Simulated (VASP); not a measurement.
# Si (a cell with a defect) in VASP: settings compared, part 2 of 2

VASP 6.6.1. Earlier steps stand in the parts before.

### Step 4. Single point, PBEsol, collinear spin

The input, INCAR:

```
PREC = Accurate ; ENCUT = 400
EDIFF = 1E-6 ; ISMEAR = -1
SIGMA = 0.05 ; LREAL = Auto
LASPH = T ; NELM = 200
ALGO = Normal ; ISIF = 2
LWAVE = F ; LCHARG = F
ISPIN = 2 ; MAGMOM = 0 0 0 0 0 0 0 0 0 0 0 0 0 0 0.25 0 0 0 0 0 0 0 0 0 0.25 0 0 0 0 0 0 0 0 0 0 0 0 0 0 0 0 0.25 0 0 0 0 0 0 0 0 0 0 0 0 0 0 0 0 0 0.25 0 0 0
LORBIT = 11 ; GGA = PS
NELECT = 253.0 ; ISYM = -1
NBANDS = 167 ; GGA_COMPAT = F
```

The input, KPOINTS:

```
explicit points
1
Reciprocal
  0.25000000   0.25000000   0.25000000 1
```

The input, POSCAR:

```
Si
1.0
   10.8655790000      0.0000000000      0.0000000000
    0.0000000000     10.8655790000      0.0000000000
    0.0000000000      0.0000000000     10.8655790000
Si
63
Direct
    0.9999080000      0.9999350000      0.0002700000
    0.9987000000      0.0013160000      0.5016280000
    0.9996480000      0.5014850000      0.9995800000
    0.9996250000      0.4992730000      0.5001510000
    0.5010530000      0.0013930000      0.9982580000
    0.4995240000      0.9996700000      0.5000090000
    0.4996480000      0.4993750000      0.9998120000
    0.1240850000      0.1270430000      0.1242280000
    0.1269300000      0.1282740000      0.6240080000
    0.1259320000      0.6239930000      0.1269380000
    0.1277930000      0.6242460000      0.6238140000
    0.6244470000      0.1263820000      0.1260780000
    0.6275700000      0.1207090000      0.6277930000
    0.6233090000      0.6240610000      0.1281400000
    0.5993560000      0.6053980000      0.6041010000
    0.2508180000      0.2526150000      0.9994490000
    0.2570410000      0.2542100000      0.5016150000
    0.2498060000      0.7482200000      0.9987040000
    0.2527870000      0.7496070000      0.4989770000
    0.7495970000      0.2514050000      0.0005750000
    0.7438480000      0.2528350000      0.5023020000
    0.7497890000      0.7476350000      0.0010770000
    0.7415700000      0.7431910000      0.5069300000
    0.3750530000      0.3763350000      0.1276430000
    0.4075450000      0.3858090000      0.5941340000
    0.3740710000      0.8750190000      0.1237260000
    0.3762400000      0.8742980000      0.6268230000
    0.8696920000      0.3768510000      0.1307420000
    0.8718080000      0.3775830000      0.6264560000
    0.8742990000      0.8744130000      0.1254290000
    0.8739800000      0.8713550000      0.6237400000
    0.2479420000      0.9992530000      0.2485780000
    0.2500280000      0.0012040000      0.7495810000
    0.2550660000      0.5046300000      0.2553990000
    0.2657810000      0.4990360000      0.7352960000
    0.7495290000      0.0003220000      0.2508660000
    0.7525050000      0.9959870000      0.7525470000
    0.7351880000      0.4981670000      0.2650900000
    0.7415090000      0.5070180000      0.7425070000
    0.3731930000      0.1233670000      0.3740260000
    0.3752480000      0.1288600000      0.8722400000
    0.3869180000      0.6185560000      0.3872220000
    0.3776010000      0.6254300000      0.8719730000
    0.8729680000      0.1280960000      0.3752320000
    0.8756160000      0.1259160000      0.8753630000
    0.8703770000      0.6245680000      0.3788390000
    0.8724260000      0.6226560000      0.8726490000
    0.0000510000      0.2526800000      0.2514370000
    0.0000840000      0.2520470000      0.7491240000
    0.9974270000      0.7477030000      0.2511880000
    0.0004930000      0.7479810000      0.7499980000
    0.4997500000      0.2510160000      0.2537460000
    0.5029840000      0.2540810000      0.7437190000
    0.4986570000      0.7498370000      0.2528660000
    0.5056010000      0.7452740000      0.7444420000
    0.1282660000      0.3762700000      0.3760680000
    0.1308120000      0.3772770000      0.8690190000
    0.1234200000      0.8745580000      0.3745340000
    0.1249120000      0.8748270000      0.8744630000
    0.5944820000      0.3797720000      0.4014980000
    0.6266890000      0.3771930000      0.8731100000
    0.6261640000      0.8737100000      0.3771100000
    0.6240750000      0.8719970000      0.8750060000
```

The run is started by

```sh
> cat potpaw_PBE.64/Si/POTCAR > POTCAR
> mpirun -np 1 vasp_std > vasp.out
```

It took 12 min on 1 thread of Intel Xeon 8259CL, shared host; peak memory 1.1 GiB.

The run converged. Its results:

| Quantity | Value |
| --- | --- |
| Free energy | -352.7410 eV |
| Largest force | 0.036 eV/Å |
| Net moment | 0.76 μB per cell |
| Site moments | Si +0.00, +0.01, -0.00, +0.12 (each value once) μB |
| Valence electrons inside the program's atomic spheres | Si 1.69, 1.68, 1.66, 1.70, 1.64, 1.67, 1.57, 1.62, 1.58 (each value once) |

Forces on the atoms (eV/Å):
```
Si   0.002  0.000  0.006
Si   0.001  0.000  0.008
Si   0.000  0.007 -0.003
Si   0.003 -0.001 -0.002
Si  -0.003  0.000  0.001
Si   0.002 -0.002  0.001
Si   0.003 -0.001  0.007
Si  -0.002  0.003 -0.007
Si  -0.001  0.000 -0.005
Si  -0.006 -0.004 -0.004
Si   0.000  0.006 -0.002
Si   0.004  0.001  0.000
Si  -0.006  0.003 -0.006
Si  -0.002  0.006 -0.005
Si   0.001 -0.028 -0.023
Si   0.003 -0.001  0.004
Si   0.001 -0.004  0.004
Si   0.004 -0.002  0.005
Si   0.002  0.004  0.007
Si   0.001 -0.003  0.004
Si   0.011 -0.003  0.012
Si   0.001  0.001  0.003
Si   0.006  0.001  0.004
Si  -0.005 -0.002  0.001
Si  -0.003  0.020 -0.022
Si  -0.001  0.004 -0.009
Si  -0.001 -0.006 -0.008
Si  -0.003  0.004  0.000
Si  -0.008 -0.003 -0.003
Si  -0.005  0.001 -0.003
Si   0.000  0.001 -0.005
Si   0.005 -0.004  0.005
Si   0.003 -0.001  0.004
Si   0.009  0.019  0.007
Si  -0.008  0.005  0.009
Si   0.002 -0.002  0.003
Si   0.007 -0.003  0.008
Si   0.007  0.000 -0.004
Si   0.012  0.007  0.009
Si   0.000 -0.001  0.000
Si  -0.008  0.007 -0.007
Si   0.000 -0.031 -0.005
Si   0.001 -0.001 -0.009
Si  -0.006  0.003 -0.010
Si  -0.005  0.000 -0.006
Si  -0.003  0.002 -0.001
Si  -0.003 -0.006  0.000
Si   0.001 -0.002  0.008
Si   0.005 -0.003  0.002
Si   0.006 -0.002  0.003
Si   0.004 -0.002  0.003
Si  -0.003 -0.003  0.000
Si   0.008 -0.011  0.007
Si  -0.006 -0.006  0.009
Si  -0.009 -0.001  0.002
Si  -0.003  0.002 -0.004
Si  -0.003  0.001 -0.003
Si  -0.012  0.006 -0.003
Si  -0.001 -0.001 -0.006
Si   0.002  0.023  0.027
Si  -0.003  0.002 -0.006
Si  -0.004  0.002 -0.001
Si   0.003  0.000  0.000
```

Levels at points of the mesh, in eV from the Fermi level:
Spin up:
```tsv
k point	band 123	band 124	band 125	band 126	band 127	band 128	band 129	band 130	band 131	band 132
(0.25, 0.25, 0.25)	-0.94	-0.69	-0.63	-0.50	-0.10	0.24	0.50	0.57	0.63	0.99
```
Spin down:
| k point | band 122 | band 123 | band 124 | band 125 | band 126 | band 127 | band 128 | band 129 | band 130 | band 131 |
| --- | --- | --- | --- | --- | --- | --- | --- | --- | --- | --- |
| (0.25, 0.25, 0.25) | -1.15 | -0.93 | -0.66 | -0.62 | -0.47 | 0.10 | 0.27 | 0.51 | 0.58 | 0.64 |

Caveat: the cell carries a net charge on a neutralising background, which shifts energy and pressure; the cell is charged against a uniform background, so pressure and absolute levels hang on convention; the PAW data sets were made with another functional, which shifts forces and pressure a little.
